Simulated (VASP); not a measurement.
# BN (P6_3mc) in VASP: notebook

Runs on BN. Level: LDA. Tasks: single point, relaxation of cell and atoms.

Program: VASP 6.6.1. These are calculated values, not measurements. Logs are shortened: lines on timing, memory, paths and dates and some standing lists are left out, and cuts for length are marked.

## Step 1: The cell of the first run

It takes space group P6_3mc (No. 186, hexagonal). Conventional cell: a = 2.523 Å, b = 2.523 Å, c = 4.175 Å, α = 90.00°, β = 90.00°, γ = 120.00°. Within 2.1 Å of B (site symmetry 3m) lie 4 N at 1.55 to 1.56 Å. Within 2.1 Å of N (site symmetry 3m) lie 4 B at 1.55 to 1.56 Å.

## Step 2: Single point, LDA

File INCAR:

```
SYSTEM = BN
PREC     = Accurate       ! precision mode
ENCUT    = 600            ! plane-wave cutoff, eV
EDIFF    = 1E-6           ! SCF threshold, eV
ISMEAR   = 0              ! smearing method
SIGMA    = 0.01           ! smearing width, eV
LREAL    = .False.        ! projectors in reciprocal space
LASPH    = .True.         ! aspherical terms in the spheres
NELM     = 120            ! most SCF steps
ALGO     = Normal         ! electronic algorithm
ISIF     = 2              ! what is computed and relaxed
LWAVE    = .False.        ! write WAVECAR
LCHARG   = .True.         ! write CHGCAR
LELF     = .True.         ! ELF
LVHAR    = .True.       
NBANDS   = 16             ! bands
GGA_COMPAT= .False.
```

File KPOINTS:

```
Automatic mesh
0
Gamma
  8 8 5
  0 0 0
```

File POSCAR:

```
BN
1.0
    2.5232428707      0.0000000000      0.0000000000
   -1.2616214353      2.1851924259      0.0000000000
    0.0000000000      0.0000000000      4.1751047129
B N
2 2
Direct
    0.6666666667      0.3333333333      0.0003001340
    0.3333333333      0.6666666667      0.5003001340
    0.6666666667      0.3333333333      0.3746998660
    0.3333333333      0.6666666667      0.8746998660
```

Potentials or basis: VASP PAW LDA potentials, release 64 (B, N).

Command:

```console
> cat potpaw_LDA.64/B/POTCAR potpaw_LDA.64/N/POTCAR > POTCAR
> mpirun -np 1 vasp_std > vasp.out
```

OUTCAR:

```text
SYSTEM = BN
   PREC = Accurate
   ENCUT = 600
   EDIFF = 1E-6
   ISMEAR = 0
   LREAL = .False.
   LASPH = .True.
   NELM = 120
   ISIF = 2

 ion  position               nearest neighbor table
   1  0.667  0.333  0.000-   4 1.55   4 1.55   4 1.55   3 1.56
   2  0.333  0.667  0.500-   3 1.55   3 1.55   3 1.55   4 1.56
   3  0.667  0.333  0.375-   2 1.55   2 1.55   2 1.55   1 1.56
   4  0.333  0.667  0.875-   1 1.55   1 1.55   1 1.55   2 1.56

  LATTYP: Found a hexagonal cell.
 ALAT       =     2.5232428707
 C/A-ratio  =     1.6546582818

  Lattice vectors:

 A1 = (   2.5232428707,   0.0000000000,   0.0000000000)
 A2 = (  -1.2616214353,   2.1851924259,   0.0000000000)
 A3 = (   0.0000000000,   0.0000000000,   4.1751047129)

Analysis of symmetry for initial positions (statically):
=====================================================================
 Subroutine PRICEL returns:
 Original cell was already a primitive cell.

 Routine SETGRP: Setting up the symmetry group for a
 hexagonal supercell.

 Subroutine GETGRP returns: Found 12 space group operations
 (whereof  6 operations were pure point group operations)
 out of a pool of 24 trial point group operations.

The static configuration has the point symmetry C_3v.
 The point group associated with its full space group is C_6v.

Analysis of symmetry for dynamics (positions and initial velocities):
=====================================================================
 Subroutine PRICEL returns:
 Original cell was already a primitive cell.

 Routine SETGRP: Setting up the symmetry group for a
 hexagonal supercell.

 Subroutine GETGRP returns: Found 12 space group operations
 (whereof  6 operations were pure point group operations)
 out of a pool of 24 trial point group operations.

The dynamic configuration has the point symmetry C_3v.
 The point group associated with its full space group is C_6v.

 Subroutine INISYM returns: Found 12 space group operations
 (whereof  6 operations are pure point group operations),
 and found     1 'primitive' translations

----------------------------------------------------------------------------------------

                                     Primitive cell

  volume of cell :      23.0206

  direct lattice vectors                    reciprocal lattice vectors
     2.523242871  0.000000000  0.000000000     0.396315397  0.228812801  0.000000000
    -1.261621435  2.185192426  0.000000000     0.000000000  0.457625602  0.000000000
     0.000000000  0.000000000  4.175104713     0.000000000  0.000000000  0.239514951

  length of vectors
     2.523242871  2.523242871  4.175104713     0.457625602  0.457625602  0.239514951

  position of ions in fractional coordinates (direct lattice)
     0.666666667  0.333333333  0.000300134
     0.333333333  0.666666667  0.500300134
     0.666666667  0.333333333  0.374699866
     0.333333333  0.666666667  0.874699866

  ion indices of the primitive-cell ions
   primitive index   ion index
                 1           1
                 2           2
                 3           3
                 4           4

----------------------------------------------------------------------------------------

 KPOINTS: Automatic mesh

Automatic generation of k-mesh.
 Grid dimensions read from file:
 generate k-points for:    8    8    5

 Generating k-lattice:

  Cartesian coordinates                     Fractional coordinates (reciprocal lattice)
     0.049539425  0.028601600  0.000000000     0.125000000 -0.000000000  0.000000000
     0.000000000  0.057203200  0.000000000     0.000000000  0.125000000  0.000000000
     0.000000000  0.000000000  0.047902990     0.000000000  0.000000000  0.200000000

  Length of vectors
     0.057203200  0.057203200  0.047902990

  Shift w.r.t. Gamma in fractional coordinates (k-lattice)
     0.000000000  0.000000000  0.000000000

 Subroutine IBZKPT returns following result:
 ===========================================

 Found     30 irreducible k-points:

 Following reciprocal coordinates:
            Coordinates               Weight
  0.000000  0.000000  0.000000      1.000000
  0.125000 -0.000000  0.000000      6.000000
  0.250000 -0.000000  0.000000      6.000000
  0.375000  0.000000  0.000000      6.000000
  0.500000 -0.000000  0.000000      3.000000
  0.125000  0.125000  0.000000      6.000000
[... 16 lines left out ...]
  0.250000 -0.000000  0.400000     12.000000
  0.375000  0.000000  0.400000     12.000000
 [... further k-points ...]
   k-points           NKPTS =     30   k-points in BZ     NKDIM =     30   number of bands    NBANDS=     16
   number of dos      NEDOS =    301   number of ions     NIONS =      4
   total plane-waves  NPLWV =  14400
   dimension x,y,z NGX =    20 NGY =   20 NGZ =   36
   dimension x,y,z NGXF=    40 NGYF=   40 NGZF=   72
   ions per type =               2   2
   NGX,Y,Z   is equivalent  to a cutoff of  13.18, 13.18, 14.33 a.u.
   NGXF,Y,Z  is equivalent  to a cutoff of  26.35, 26.35, 28.67 a.u.
 SYSTEM =  BN
   PREC   = accura    normal or accurate (medium, high low for compatibility)
   ISTART =      0    job   : 0-new  1-cont  2-samecut
   ICHARG =      2    charge: 1-file 2-atom 10-const
   ISPIN  =      1    spin polarized calculation?
   LNONCOLLINEAR =      F non collinear calculations
   LSORBIT =      F    spin-orbit coupling
   LASPH  =      T    aspherical Exc in radial PAW
   ENCUT  =  600.0 eV  44.10 Ry    6.64 a.u.   5.04  5.04  8.34*2*pi/ulx,y,z
   NELM   =    120;   NELMIN=  2; NELMDL= -5     # of ELM steps
   EDIFF  = 0.1E-05   stopping-criterion for ELM
   LREAL  =      F    real-space projection
   EDIFFG = 0.1E-04   stopping-criterion for IOM
   NSW    =      0    number of steps for IOM
   IBRION =     -1    ionic relax: 0-MD 1-quasi-New 2-CG
   NFREE  =      0    steps in history (QN), initial steepest desc. (CG)
   ISIF   =      2    stress and relaxation
   ISYM   =      2    0-nonsym 1-usesym 2-fastsym
   POTIM  = 0.5000    time-step for ionic-motion
   TEBEG  =    0.0;   TEEND  =   0.0 temperature during run
   PSTRESS=    0.0 pullay stress
   NELECT =      16.0000    total number of electrons
   NUPDOWN=      -1.0000    fix difference up-down
   EMIN   =  10.00;   EMAX   =-10.00  energy-range for DOS
   EFERMI =   0.00;   METHOD = LEGACY
   ISMEAR =     0;   SIGMA  =   0.01  broadening in eV -4-tet -1-fermi 0-gaus
   EFERMI_NEDOS =   21; number of points for ismear=-14 and -15
   IALGO  =     38    algorithm
   IMIX   =      4    mixing-type and parameters
     AMIX     =   0.40;   BMIX     =  1.00
     AMIX_MAG =   1.60;   BMIX_MAG =  1.00
  volume/ion in A,a.u.               =       5.76        38.84
  Fermi-wavevector in a.u.,A,eV,Ry     =   1.450138  2.740364 28.611710  2.102901
  Thomas-Fermi vector in A             =   2.567785
   LORBIT       =      0    0 simple, 1 ext, 2 COOP (PROOUT), +10 PAW based schemes
   GGA     = CA    functional components
   LHFCALC =     F    Hartree Fock is set to
   AEXX    =    0.0000 exact exchange contribution
   IVDW    =     0    specifies the selected vdW correction
   LEPSILON=     F    determine dielectric tensor
   LRPA    =     F    only Hartree local field effects (RPA)
 non-spin polarized calculation
 Gauss-broadening in eV      SIGMA  =   0.01
  energy-cutoff  :      600.00
  volume of cell :       23.02
 maximum number of plane-waves:       780
   NGX = 11   NGY = 11   NGZ = 17

 number of electron      16.0000002 magnetization

 Free energy of the ion-electron system (eV)
  ---------------------------------------------------
  ext. energy  EPLUGINS =         0.00000000
  ---------------------------------------------------
  free energy    TOTEN  =       -38.76021473 eV

  energy without entropy =      -38.76021473  energy(sigma->0) =      -38.76021473

 E-fermi :   7.9437     XC(G=0): -13.2216

 val. band max:        7.8843124370   @ k =   0.0000   0.0000   0.0000
 cond. band min:      13.1220820070   @ k =   0.3750   0.2500   0.0000
 fundamental gap:      5.2377695700
 Fermi energy:         7.9437116424

 k-point     1 :       0.0000    0.0000    0.0000
  band No.  band energies     occupation
      1     -12.6687      2.00000
      2      -8.3322      2.00000
      3      -3.3180      2.00000
      4       5.6957      2.00000
      5       5.6957      2.00000
      6       7.5881      2.00000
[... 8 lines left out ...]
     15      19.8459      0.00000
     16      24.1872      0.00000

 k-point     2 :       0.1250   -0.0000    0.0000
  band No.  band energies     occupation
      1     -12.3212      2.00000
      2      -8.0648      2.00000
      3      -2.9764      2.00000
      4       4.2353      2.00000
      5       5.0863      2.00000
      6       6.6778      2.00000
[... 8 lines left out ...]
     15      20.8161      0.00000
     16      23.6332      0.00000

 k-point     3 :       0.2500   -0.0000    0.0000
  band No.  band energies     occupation
      1     -11.3036      2.00000
      2      -7.3587      2.00000
      3      -1.9852      2.00000
      4       1.3070      2.00000
      5       3.9486      2.00000
      6       4.1106      2.00000
[... 8 lines left out ...]
     15      22.9831      0.00000
     16      23.4929      0.00000

 k-point     4 :       0.3750    0.0000    0.0000
  band No.  band energies     occupation
      1      -9.7346      2.00000
      2      -6.7384      2.00000
      3      -1.2256      2.00000
      4      -0.4293      2.00000
      5       1.5003      2.00000
      6       3.0644      2.00000
[... 8 lines left out ...]
     15      23.8582      0.00000
     16      25.0386      0.00000
[... 324 lines left out ...]
 k-point    22 :       0.1250   -0.0000    0.4000
  band No.  band energies     occupation
      1     -11.3644      2.00000
      2     -10.2312      2.00000
      3       0.7611      2.00000
      4       3.5721      2.00000
      5       4.9974      2.00000
      6       5.7971      2.00000
[... 8 lines left out ...]
     15      21.3426      0.00000
     16      22.4991      0.00000

 k-point    23 :       0.2500   -0.0000    0.4000
  band No.  band energies     occupation
      1     -10.3853      2.00000
      2      -9.3120      2.00000
      3       0.7499      2.00000
      4       2.1594      2.00000
      5       2.8507      2.00000
      6       4.6158      2.00000
[... 8 lines left out ...]
     15      22.6077      0.00000
     16      23.3128      0.00000

 k-point    24 :       0.3750    0.0000    0.4000
  band No.  band energies     occupation
      1      -8.9312      2.00000
      2      -8.0482      2.00000
      3      -1.3483      2.00000
      4      -0.4735      2.00000
      5       3.0186      2.00000
      6       3.8837      2.00000
[... 8 lines left out ...]
     15      23.4402      0.00000
     16      24.6876      0.00000

 [... further k-points ...]

------------------------ aborting loop because EDIFF is reached ----------------------------------------

  FORCE on cell =-STRESS in cart. coord.  units (eV):
  Direction    XX          YY          ZZ          XY          YZ          ZX
  --------------------------------------------------------------------------------------
  -------------------------------------------------------------------------------------
  Total        0.1023090      0.1023090      0.1015684      0.0000000      0.0000000     -0.0000000
  in kB        7.1204611      7.1204611      7.0689180      0.0000000      0.0000000     -0.0000000
  external PRESSURE =       7.1032801 kB  Pullay stress =       0.0000000 kB

 VOLUME and BASIS-vectors are now :
 -----------------------------------------------------------------------------
  energy-cutoff  :      600.00
  volume of cell :       23.02
      direct lattice vectors                 reciprocal lattice vectors
     2.523242871  0.000000000  0.000000000     0.396315397  0.228812801  0.000000000
    -1.261621435  2.185192426  0.000000000     0.000000000  0.457625602  0.000000000
     0.000000000  0.000000000  4.175104713     0.000000000  0.000000000  0.239514951

 POSITION                                       TOTAL-FORCE (eV/Angst)
 -----------------------------------------------------------------------------------
      1.26162      0.72840      0.00125        -0.000000      0.000000      0.001665
     -0.00000      1.45679      2.08881         0.000000     -0.000000      0.001665
      1.26162      0.72840      1.56441         0.000000     -0.000000     -0.001665
     -0.00000      1.45679      3.65196        -0.000000      0.000000     -0.001665
 -----------------------------------------------------------------------------------
    total drift:                                0.000000      0.000000     -0.000550

  FREE ENERGIE OF THE ION-ELECTRON SYSTEM (eV)
  ---------------------------------------------------
  free  energy   TOTEN  =       -38.7602147326 eV

  energy  without entropy=      -38.7602147326  energy(sigma->0) =      -38.76021473
```

Run time: 18 s. Hardware: 1 thread of Intel Xeon 8481C, shared host; peak memory 0.12 GiB.

Results:

| Item | Value |
| --- | --- |
| Free energy | -38.7602 eV |
| Pressure | 0.7 GPa |
| Band gap on the k mesh | 5.24 eV (least direct gap 8.28 eV) |

A k mesh can miss the band edges. As with any semilocal functional, this LDA gap is likely too small.

## Step 3: Relaxation of cell and atoms, LDA

This run uses another cell than the first one, of 5.85 Å³/atom.

File INCAR:

```
ALGO     = Normal         # electronic algorithm
EDIFF    = 1E-7           # SCF threshold, eV
EDIFFG   = -0.002         # ionic threshold
ENCUT    = 600            # plane-wave cutoff, eV
GGA      = CA             # functional
GGA_COMPAT= False        
IBRION   = 2              # ionic algorithm
ISIF     = 3              # what is computed and relaxed
ISMEAR   = 0              # smearing method
LASPH    = True           # aspherical terms in the spheres
LCHARG   = False          # write CHGCAR
LREAL    = False          # projectors in reciprocal space
LWAVE    = False          # write WAVECAR
NELM     = 120            # most SCF steps
NELMIN   = 4            
NSW      = 80             # ionic steps
PREC     = Accurate       # precision mode
SIGMA    = 0.01           # smearing width, eV
```

File KPOINTS:

```
k-points
0
Gamma
  8 8 5
```

File POSCAR:

```
BN
1.0
    2.5360000000      0.0000000000      0.0000000000
   -1.2680000000      2.1962404240      0.0000000000
    0.0000000000      0.0000000000      4.1990000000
B N
2 2
Direct
    0.6666666667      0.3333333333      0.0000000000
    0.3333333333      0.6666666667      0.5000000000
    0.6666666667      0.3333333333      0.3750000000
    0.3333333333      0.6666666667      0.8750000000
```

Potentials or basis: VASP PAW LDA potentials, release 64 (B, N).

Command:

```console
> cat potpaw_LDA.64/B/POTCAR potpaw_LDA.64/N/POTCAR > POTCAR
> mpirun -np 1 vasp_std > vasp.out
```

Wall time 23 s (1 thread of Intel Xeon 8481C, shared host); peak memory 0.13 GiB.

It converged, with:

```
Free energy                           : -38.7613 eV
Relaxed volume                        : 5.76 Å³/atom
Relaxed cell                          : a = 2.525 Å, b = 2.525 Å, c = 4.177 Å, α = 90.00°, β = 90.00°, γ = 120.00°
Space group after relaxing (to 0.1 Å) : P6_3mc (No. 186)
Energy gained by relaxing             : 1.5 meV/atom
Ionic steps                           : 6
Pressure after relaxing               : 0.0 GPa
Band gap on the k mesh                : 5.24 eV (least direct gap 8.27 eV)
```

The path:
| step | energy change (eV) | largest force (eV/Å) | pressure (GPa) | volume (Å³) |
| --- | --- | --- | --- | --- |
| 1 | 0.0000 | 0.0496 | -5.49 | 23.39 |
| 2 | 0.0009 | 0.0483 | 6.20 | 22.72 |
| 3 | -0.0058 | 0.0056 | -0.01 | 23.06 |
| 4 | -0.0058 | 0.0046 | 0.11 | 23.05 |
| 5 | -0.0058 | 0.0055 | -0.09 | 23.07 |
| 6 | -0.0058 | 0.0005 | 0.00 | 23.06 |

Final structure:
```yaml
crystal:
  lattice:
    - [2.52469, 0.00000, 0.00000]
    - [-1.26235, 2.18645, 0.00000]
    - [0.00000, 0.00000, 4.17739]
  atoms:
    - { symbol: B, position: [0.66667, 0.33333, 0.00030] }
    - { symbol: B, position: [0.33333, 0.66667, 0.50030] }
    - { symbol: N, position: [0.66667, 0.33333, 0.37470] }
    - { symbol: N, position: [0.33333, 0.66667, 0.87470] }
```

Levels at points of the mesh, in eV from the valence-band top:
```csv
k point,band 5,band 6,band 7,band 8,band 9,band 10,band 11,band 12
"(0.00, 0.00, 0.00)",-2.19,-0.30,0.00,0.00,8.33,8.33,8.62,9.91
"(0.50, 0.00, 0.00)",-7.04,-5.13,-4.59,-2.17,6.70,7.88,10.59,11.63
```
